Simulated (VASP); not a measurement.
A run of VASP 6.6.1 is set up as follows.

INCAR

```
  ALGO = Normal
  EDIFF = 1E-7
  EDIFFG = -0.08
  ENCUT = 600
  GGA = PE
  GGA_COMPAT = False
  IBRION = 2
  ISIF = 3
  ISMEAR = 0
  LASPH = True
  LCHARG = False
  LREAL = False
  LWAVE = False
  NELM = 120
  NELMIN = 4
  NSW = 36
  PREC = Accurate
  SIGMA = 0.2
```

Contents of KPOINTS:

```
k-points
0
Gamma
  7 7 4
```

The input POSCAR:

```
Si2N
1.0
    2.6613807000      0.0000000000      0.0000000000
    0.0000000000      2.6613807000      0.0000000000
    0.0000000000      0.0000000000      5.0847837500
Si N
2 1
Direct
    0.5000000000      0.5000000000      0.2700000100
    0.5000000000      0.5000000000      0.7299999900
    0.0000000000      0.0000000000      0.0000000000
```

Potentials or basis: VASP PAW PBE potentials, release 64 (Si, N).

The run is started by

```console
$ cat potpaw_PBE.64/Si/POTCAR potpaw_PBE.64/N/POTCAR > POTCAR
$ mpirun -np 1 vasp_std > vasp.out
```

Q: Estimate the relaxed cell.

A: a = 2.647 Å, b = 2.647 Å, c = 5.289 Å, α = 90.00°, β = 90.00°, γ = 90.00°.

Q: Estimate the relaxed volume.

A: 12.35 Å³/atom.

Q: Estimate the band gap on the k mesh.

A: Zero (an odd number of electrons rules out a gap without spin polarisation).

Step by step:
| step | energy change (eV) | largest force (eV/Å) | pressure (GPa) | volume (Å³) |
| --- | --- | --- | --- | --- |
| 1 | 0.0000 | 1.7168 | -3.43 | 36.02 |
| 2 | -0.1793 | 0.5298 | 3.48 | 34.69 |
| 3 | -0.1847 | 0.1337 | 6.86 | 34.25 |
| 4 | -0.1865 | 0.2904 | 5.65 | 34.40 |
| 5 | -0.2433 | 0.1269 | 1.71 | 36.21 |
| 6 | -0.2495 | 0.0943 | -0.43 | 37.28 |
| 7 | -0.2501 | 0.0353 | 0.07 | 37.02 |
| 8 | -0.2579 | 0.1894 | -1.35 | 37.52 |
| 9 | -0.2583 | 0.1508 | -1.11 | 37.43 |
| 10 | -0.2606 | 0.0023 | 0.44 | 37.06 |

Caveat: an odd number of electrons without spin polarisation forces a metal; a magnetic or distorted state may lie lower.

The PBE cell relaxation behind this (3 atoms in its input) took 2.2 min of wall time on one MPI rank of Intel Xeon (Emerald Rapids). The host was shared with other jobs, which can slow a run.
